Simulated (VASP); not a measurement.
Input of a VASP 6.6.1 run:

INCAR

```
PREC = Accurate
ENCUT = 600
EDIFF = 1E-7
ISMEAR = 0
SIGMA = 0.1
LREAL = F
LASPH = T
NELM = 100
ALGO = Normal
ISIF = 3
LWAVE = F
LCHARG = F
GGA = PE
IBRION = 2
NSW = 50
EDIFFG = -0.05
PSTRESS = 300.0
```

Contents of KPOINTS:

```
Automatic mesh
0
Gamma
  5 5 5
```

Contents of POSCAR:

```
K3CO
1.0
    5.2310620000      0.0000000000      0.0000000000
    0.0000000000      5.2310620000      0.0000000000
    0.0000000000      0.0000000000      5.2310620000
K C O
3 1 1
Direct
    0.0000000000      0.0000000000      0.5000000000
    0.0000000000      0.5000000000      0.0000000000
    0.5000000000      0.0000000000      0.0000000000
    0.5000000000      0.5000000000      0.5000000000
    0.0000000000      0.0000000000      0.0000000000
```

Potentials or basis: VASP PAW PBE potentials, release 64 (K_sv, C, O).

The run is started by

```bash
$ cat potpaw_PBE.64/K_sv/POTCAR potpaw_PBE.64/C/POTCAR potpaw_PBE.64/O/POTCAR > POTCAR
$ mpirun -np 1 vasp_std > vasp.out
```

(1) What does it give for the space group after relaxing (to 0.1 Å)?

(2) Estimate the relaxed cell.

(3) What does it give for the relaxed volume?

## Answers

(1) Pm-3m (No. 221).

(2) a = 4.363 Å, b = 4.363 Å, c = 4.363 Å, α = 90.00°, β = 90.00°, γ = 90.00°.

(3) 16.61 Å³/atom.

Caveat: the cell is relaxed towards a set pressure, so the run minimises the enthalpy, not the energy; the volume moved by over 15 % at a fixed basis, so the end points are rough.

Time and hardware: the PBE cell relaxation behind this (5 atoms in its input) took 16 min of wall time on one MPI rank of Intel Xeon 8481C. The host was shared, so the time is rough.
